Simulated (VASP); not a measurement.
# CoSi2 (Fm-3m) in VASP: notebook

The runs below take CoSi2 through single point, with PBE+D3(BJ).

All numbers are computed with VASP 6.6.1; they aren't measurements. Logs are shortened: lines on timing, memory, paths and dates and some standing lists are left out, and cuts for length are marked.

## 1. The cell of the first run

The structure is cubic, space group Fm-3m (No. 225). Conventional cell: a = 5.320 Å, b = 5.320 Å, c = 5.320 Å, α = 90.00°, β = 90.00°, γ = 90.00°. Co (site symmetry m-3m) has 8 Si at 2.30 Å within 3.0 Å. Within 3.0 Å of Si (site symmetry -43m) lie 4 Co at 2.30 Å and 6 Si at 2.66 Å.

## 2. Single point, PBE+D3(BJ)

File INCAR:

```
  PREC = Accurate
  ENCUT = 600
  EDIFF = 1E-6
  ISMEAR = 0
  SIGMA = 0.1
  LREAL = False
  LASPH = True
  NELM = 120
  ALGO = Normal
  ISIF = 2
  LWAVE = False
  LCHARG = True
  GGA = PE
  IVDW = 12
  LELF = True
  LVHAR = True
  NBANDS = 16
  GGA_COMPAT = False
```

File KPOINTS:

```
Automatic mesh
0
Gamma
  6 6 6
```

File POSCAR:

```
CoSi2
1.0
    0.0000000000      2.6600000000      2.6600000000
    2.6600000000      0.0000000000      2.6600000000
    2.6600000000      2.6600000000      0.0000000000
Co Si
1 2
Direct
    0.0000000000      0.0000000000      0.0000000000
    0.2500000000      0.2500000000      0.2500000000
    0.7500000000      0.7500000000      0.7500000000
```

Potentials or basis: VASP PAW PBE potentials, release 64 (Co, Si).

The run is started by

```sh
$ cat potpaw_PBE.64/Co/POTCAR potpaw_PBE.64/Si/POTCAR > POTCAR
$ mpirun -np 1 vasp_std > vasp.out
```

OUTCAR:

```text
PREC = Accurate
   ENCUT = 600
   EDIFF = 1E-6
   ISMEAR = 0
   LREAL = False
   LASPH = True
   NELM = 120
   ISIF = 2
   GGA = PE
   IVDW = 12
 IVDW          = 12

 ion  position               nearest neighbor table
   1  0.000  0.000  0.000-   3 2.30   3 2.30   3 2.30   2 2.30   3 2.30   2 2.30   2 2.30   2 2.30

   2  0.250  0.250  0.250-   1 2.30   1 2.30   1 2.30   1 2.30   3 2.66   3 2.66   3 2.66   3 2.66
                             3 2.66   3 2.66
   3  0.750  0.750  0.750-   1 2.30   1 2.30   1 2.30   1 2.30   2 2.66   2 2.66   2 2.66   2 2.66
                             2 2.66   2 2.66

  LATTYP: Found a face centered cubic cell.
 ALAT       =     5.3200000000

  Lattice vectors:

 A1 = (   0.0000000000,   2.6600000000,   2.6600000000)
 A2 = (   2.6600000000,   0.0000000000,   2.6600000000)
 A3 = (   2.6600000000,   2.6600000000,   0.0000000000)

Analysis of symmetry for initial positions (statically):
=====================================================================
 Subroutine PRICEL returns:
 Original cell was already a primitive cell.

 Routine SETGRP: Setting up the symmetry group for a
 face centered cubic supercell.

 Subroutine GETGRP returns: Found 48 space group operations
 (whereof 48 operations were pure point group operations)
 out of a pool of 48 trial point group operations.

The static configuration has the point symmetry O_h .

Analysis of symmetry for dynamics (positions and initial velocities):
=====================================================================
 Subroutine PRICEL returns:
 Original cell was already a primitive cell.

 Routine SETGRP: Setting up the symmetry group for a
 face centered cubic supercell.

 Subroutine GETGRP returns: Found 48 space group operations
 (whereof 48 operations were pure point group operations)
 out of a pool of 48 trial point group operations.

The dynamic configuration has the point symmetry O_h .

 Subroutine INISYM returns: Found 48 space group operations
 (whereof 48 operations are pure point group operations),
 and found     1 'primitive' translations

----------------------------------------------------------------------------------------

                                     Primitive cell

  volume of cell :      37.6422

  direct lattice vectors                    reciprocal lattice vectors
     0.000000000  2.660000000  2.660000000    -0.187969925  0.187969925  0.187969925
     2.660000000  0.000000000  2.660000000     0.187969925 -0.187969925  0.187969925
     2.660000000  2.660000000  0.000000000     0.187969925  0.187969925 -0.187969925

  length of vectors
     3.761808076  3.761808076  3.761808076     0.325573460  0.325573460  0.325573460

  position of ions in fractional coordinates (direct lattice)
     0.000000000  0.000000000  0.000000000
     0.250000000  0.250000000  0.250000000
     0.750000000  0.750000000  0.750000000

  ion indices of the primitive-cell ions
   primitive index   ion index
                 1           1
                 2           2
                 3           3

----------------------------------------------------------------------------------------

 KPOINTS: Automatic mesh

Automatic generation of k-mesh.
 Grid dimensions read from file:
 generate k-points for:    6    6    6

 Generating k-lattice:

  Cartesian coordinates                     Fractional coordinates (reciprocal lattice)
    -0.031328321  0.031328321  0.031328321     0.166666667  0.000000000  0.000000000
     0.031328321 -0.031328321  0.031328321     0.000000000  0.166666667  0.000000000
     0.031328321  0.031328321 -0.031328321     0.000000000  0.000000000  0.166666667

  Length of vectors
     0.054262243  0.054262243  0.054262243

  Shift w.r.t. Gamma in fractional coordinates (k-lattice)
     0.000000000  0.000000000  0.000000000

 Subroutine IBZKPT returns following result:
 ===========================================

 Found     16 irreducible k-points:

 Following reciprocal coordinates:
            Coordinates               Weight
  0.000000  0.000000  0.000000      1.000000
  0.166667  0.000000  0.000000      8.000000
  0.333333  0.000000  0.000000      8.000000
  0.500000  0.000000  0.000000      4.000000
  0.166667  0.166667  0.000000      6.000000
  0.333333  0.166667  0.000000     24.000000
[... 8 lines left out ...]
 -0.333333  0.333333  0.166667     24.000000
 -0.333333  0.500000  0.166667     12.000000
   k-points           NKPTS =     16   k-points in BZ     NKDIM =     16   number of bands    NBANDS=     16
   number of dos      NEDOS =    301   number of ions     NIONS =      3
   total plane-waves  NPLWV =  27000
   dimension x,y,z NGX =    30 NGY =   30 NGZ =   30
   dimension x,y,z NGXF=    60 NGYF=   60 NGZF=   60
   ions per type =               1   2
   NGX,Y,Z   is equivalent  to a cutoff of  13.26, 13.26, 13.26 a.u.
   NGXF,Y,Z  is equivalent  to a cutoff of  26.52, 26.52, 26.52 a.u.
 SYSTEM =  unknown system
   PREC   = accura    normal or accurate (medium, high low for compatibility)
   ISTART =      0    job   : 0-new  1-cont  2-samecut
   ICHARG =      2    charge: 1-file 2-atom 10-const
   ISPIN  =      1    spin polarized calculation?
   LNONCOLLINEAR =      F non collinear calculations
   LSORBIT =      F    spin-orbit coupling
   LASPH  =      T    aspherical Exc in radial PAW
   ENCUT  =  600.0 eV  44.10 Ry    6.64 a.u.   7.51  7.51  7.51*2*pi/ulx,y,z
   NELM   =    120;   NELMIN=  2; NELMDL= -5     # of ELM steps
   EDIFF  = 0.1E-05   stopping-criterion for ELM
   LREAL  =      F    real-space projection
[... 7 lines left out ...]
   TEBEG  =    0.0;   TEEND  =   0.0 temperature during run
   PSTRESS=    0.0 pullay stress
   NELECT =      17.0000    total number of electrons
   NUPDOWN=      -1.0000    fix difference up-down
   EMIN   =  10.00;   EMAX   =-10.00  energy-range for DOS
   EFERMI =   0.00;   METHOD = LEGACY
   ISMEAR =     0;   SIGMA  =   0.10  broadening in eV -4-tet -1-fermi 0-gaus
   EFERMI_NEDOS =   21; number of points for ismear=-14 and -15
   IALGO  =     38    algorithm
   IMIX   =      4    mixing-type and parameters
     AMIX     =   0.40;   BMIX     =  1.00
     AMIX_MAG =   1.60;   BMIX_MAG =  1.00
  volume/ion in A,a.u.               =      12.55        84.67
  Fermi-wavevector in a.u.,A,eV,Ry     =   1.256029  2.373550 21.464655  1.577608
  Thomas-Fermi vector in A             =   2.389756
   LORBIT       =      0    0 simple, 1 ext, 2 COOP (PROOUT), +10 PAW based schemes
   GGA     = PE    functional components
   LHFCALC =     F    Hartree Fock is set to
   AEXX    =    0.0000 exact exchange contribution
   IVDW    =    12    specifies the selected vdW correction
   LEPSILON=     F    determine dielectric tensor
   LRPA    =     F    only Hartree local field effects (RPA)
 non-spin polarized calculation
 Gauss-broadening in eV      SIGMA  =   0.10
  energy-cutoff  :      600.00
  volume of cell :       37.64
 maximum number of plane-waves:      1278
   NGX = 15   NGY = 15   NGZ = 15

 number of electron      17.0000002 magnetization

 Free energy of the ion-electron system (eV)
  ---------------------------------------------------
  ext. energy  EPLUGINS =         0.00000000
  ---------------------------------------------------
  free energy    TOTEN  =       -19.27963902 eV

  energy without entropy =      -19.27119085  energy(sigma->0) =      -19.27541493

 E-fermi :  10.5032     XC(G=0): -11.8398

 val. band max:       10.1350192954   @ k =  -0.1667   0.1667   0.0000
 cond. band min:      10.5123266480   @ k =  -0.3333   0.1667   0.0000
 fundamental gap:      0.3773073526
 Fermi energy:        10.5031852148

 k-point     1 :       0.0000    0.0000    0.0000
  band No.  band energies     occupation
      1      -2.9148      2.00000
      2       6.2016      2.00000
      3       6.2016      2.00000
      4       6.2016      2.00000
      5       8.3982      2.00000
      6       8.3982      2.00000
[... 8 lines left out ...]
     15      16.1230      0.00000
     16      16.1230      0.00000

 k-point     2 :       0.1667    0.0000    0.0000
  band No.  band energies     occupation
      1      -2.4883      2.00000
      2       5.2568      2.00000
      3       6.3450      2.00000
      4       6.3450      2.00000
      5       8.2945      2.00000
      6       8.2945      2.00000
[... 8 lines left out ...]
     15      15.9726      0.00000
     16      16.7755      0.00000

 k-point     3 :       0.3333    0.0000    0.0000
  band No.  band energies     occupation
      1      -1.2446      2.00000
      2       3.1253      2.00000
      3       6.6087      2.00000
      4       6.6087      2.00000
      5       8.3268      2.00000
      6       8.3268      2.00000
[... 8 lines left out ...]
     15      18.4287      0.00000
     16      19.2338      0.00000

 k-point     4 :       0.5000    0.0000    0.0000
  band No.  band energies     occupation
      1       0.4519      2.00000
      2       1.0133      2.00000
      3       6.6966      2.00000
      4       6.6966      2.00000
      5       8.1527      2.00000
      6       8.6915      2.00000
[... 8 lines left out ...]
     15      20.8281      0.00000
     16      21.6259      0.00000
[... 172 lines left out ...]
 k-point    14 :       0.5000    0.3333    0.1667
  band No.  band energies     occupation
      1      -0.1773      2.00000
      2       3.2659      2.00000
      3       5.3506      2.00000
      4       6.0680      2.00000
      5       7.2058      2.00000
      6       8.1915      2.00000
[... 8 lines left out ...]
     15      20.1997      0.00000
     16      20.9428      0.00000

 k-point    15 :      -0.3333    0.3333    0.1667
  band No.  band energies     occupation
      1       1.4901      2.00000
      2       1.7538      2.00000
      3       5.0197      2.00000
      4       5.2795      2.00000
      5       7.5830      2.00000
      6       8.1385      2.00000
[... 8 lines left out ...]
     15      19.2638      0.00000
     16      22.8395      0.00000

 k-point    16 :      -0.3333    0.5000    0.1667
  band No.  band energies     occupation
      1       1.6712      2.00000
      2       2.8492      2.00000
      3       3.5907      2.00000
      4       5.1116      2.00000
      5       7.5774      2.00000
      6       8.2454      2.00000
[... 8 lines left out ...]
     15      21.4391      0.00000
     16      22.3575      0.00000

------------------------ aborting loop because EDIFF is reached ----------------------------------------

 Edisp (eV)   -1.35437

 E8    (eV) :    -0.5702

  FORCE on cell =-STRESS in cart. coord.  units (eV):
  Direction    XX          YY          ZZ          XY          YZ          ZX
  --------------------------------------------------------------------------------------
  -------------------------------------------------------------------------------------
  Total      -0.44144    -0.44144    -0.44144    -0.00000     0.00000    -0.00000
  in kB     -18.78929   -18.78929   -18.78929    -0.00000     0.00000    -0.00000
  external pressure =      -18.79 kB  Pullay stress =        0.00 kB

 VOLUME and BASIS-vectors are now :
 -----------------------------------------------------------------------------
  energy-cutoff  :      600.00
  volume of cell :       37.64
      direct lattice vectors                 reciprocal lattice vectors
     0.000000000  2.660000000  2.660000000    -0.187969925  0.187969925  0.187969925
     2.660000000  0.000000000  2.660000000     0.187969925 -0.187969925  0.187969925
     2.660000000  2.660000000  0.000000000     0.187969925  0.187969925 -0.187969925

 POSITION                                       TOTAL-FORCE (eV/Angst)
 -----------------------------------------------------------------------------------
      0.00000      0.00000      0.00000         0.000000     -0.000000      0.000000
      1.33000      1.33000      1.33000        -0.000000      0.000000     -0.000000
      3.99000      3.99000      3.99000        -0.000000     -0.000000     -0.000000
 -----------------------------------------------------------------------------------
    total drift:                                0.000000     -0.000000     -0.000000

  FREE ENERGIE OF THE ION-ELECTRON SYSTEM (eV)
  ---------------------------------------------------
  free  energy   TOTEN  =       -20.6340108167 eV

  energy  without entropy=      -20.6255626422  energy(sigma->0) =      -20.62978673
```

Wall time 8 s (1 thread of Intel Xeon 6975P-C (Granite Rapids), shared host); peak memory 0.17 GiB.

Results:

- Free energy: -20.6340 eV
- Pressure: -1.9 GPa
- Band gap on the k mesh: zero (an odd number of electrons rules out a gap without spin polarisation)
- Dispersion energy per atom: -0.451 eV

Caveat: the run has no spin polarisation.

## 3. Single point, PBE+D3(BJ)

This run uses another cell than the first one, of 12.44 Å³/atom.

Changes to INCAR since step 2:

```diff
@@ -11,7 +11,5 @@
   LWAVE = False
-  LCHARG = True
+  LCHARG = False
   GGA = PE
   IVDW = 12
-  LELF = True
-  LVHAR = True
   NBANDS = 16
```

File KPOINTS:

```
Automatic mesh
0
Gamma
  14 14 14
```

File POSCAR:

```
CoSi2
1.0
    0.0000000000      2.6522625892      2.6522625892
    2.6522625892      0.0000000000      2.6522625892
    2.6522625892      2.6522625892      0.0000000000
Co Si
1 2
Direct
    0.0000000000      0.0000000000      0.0000000000
    0.2500000000      0.2500000000      0.2500000000
    0.7500000000      0.7500000000      0.7500000000
```

Potentials or basis: VASP PAW PBE potentials, release 64 (Co, Si).

The run is started by

```sh
$ cat potpaw_PBE.64/Co/POTCAR potpaw_PBE.64/Si/POTCAR > POTCAR
$ mpirun -np 1 vasp_std > vasp.out
```

Run time: 39 s. Hardware: 1 thread of Intel Xeon 6975P-C (Granite Rapids), shared host; peak memory 0.22 GiB.

It converged, with:

```
Free energy                : -20.6436 eV
Pressure                   : -0.2 GPa
Band gap on the k mesh     : zero (an odd number of electrons rules out a gap without spin polarisation)
Dispersion energy per atom : -0.456 eV
```

Levels at points of the mesh, in eV from the Fermi level:
```csv
k point,band 5,band 6,band 7,band 8,band 9,band 10,band 11,band 12,band 13,band 14
"(0.00, 0.00, 0.00)",-2.02,-2.02,1.03,3.44,3.44,3.44,3.51,3.51,3.51,5.78
"(0.50, 0.00, 0.00)",-2.25,-1.72,-1.72,-0.50,-0.50,2.78,3.48,3.48,4.59,10.49
"(0.50, 0.50, 0.00)",-3.76,-2.05,-2.05,-2.01,-1.41,1.68,2.93,8.57,9.87,9.87
```

Caveat: the run has no spin polarisation. Spin polarisation is off, so any magnetic state and its effect on volume and gap are missing.
